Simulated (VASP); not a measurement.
# Lu3AlAs4: single point with r2SCAN

Lu3AlAs4:

```
Al As Lu
1.0
     5.67649    0.00000    0.00000
     0.00000    5.67649    0.00000
     0.00000    0.00000    5.67649
Al As Lu
1 4 3
Direct
  0.00000 0.00000 0.00000
  0.50000 0.50000 0.50000
  0.00000 0.00000 0.50000
  0.00000 0.50000 0.00000
  0.50000 0.00000 0.00000
  0.50000 0.50000 0.00000
  0.50000 0.00000 0.50000
  0.00000 0.50000 0.50000
```

```
Program                : VASP 6.6.1
Task                   : single point
Functional             : r2SCAN
Potentials or basis    : VASP PAW PBE potentials, release 64 (Al, As, Lu)
Cutoff                 : 520 eV
k mesh                 : 4 × 4 × 4
Occupations            : fermi-dirac, width 0.02 eV
Spin                   : no spin polarisation
Dipole correction      : no
Further INCAR settings : ALGO = Normal; EDIFF = 1e-06; NBANDS = 59
```

```
Pressure               : -1.9 GPa
Band gap on the k mesh : zero (bands 49 and 50 overlap by 0.19 eV)
```

Levels at points of the mesh, in eV from the Fermi level:
```
           k point  band 47  band 48  band 49  band 50  band 51  band 52
(0.00, 0.00, 0.00)    -0.88     0.20     0.20     0.20     0.54     0.54
(0.50, 0.00, 0.00)    -1.01    -0.50    -0.50     0.63     1.75     1.89
(0.50, 0.50, 0.00)    -2.00    -1.99    -0.39     2.13     2.89     2.89
(0.50, 0.50, 0.50)    -2.07    -0.70    -0.70     2.46     2.47     2.47
```

It took 11 min on 1 thread of AMD EPYC 7R43 64-Core Processor (Zen 3), with other jobs on the host, peak memory 0.3 GiB.

Caveat: semilocal functionals underestimate gaps, and a narrow one can read as zero; the PAW data sets were made with another functional, which shifts forces and pressure a little; spin-orbit coupling is left out, which moves the levels of the heavy elements.
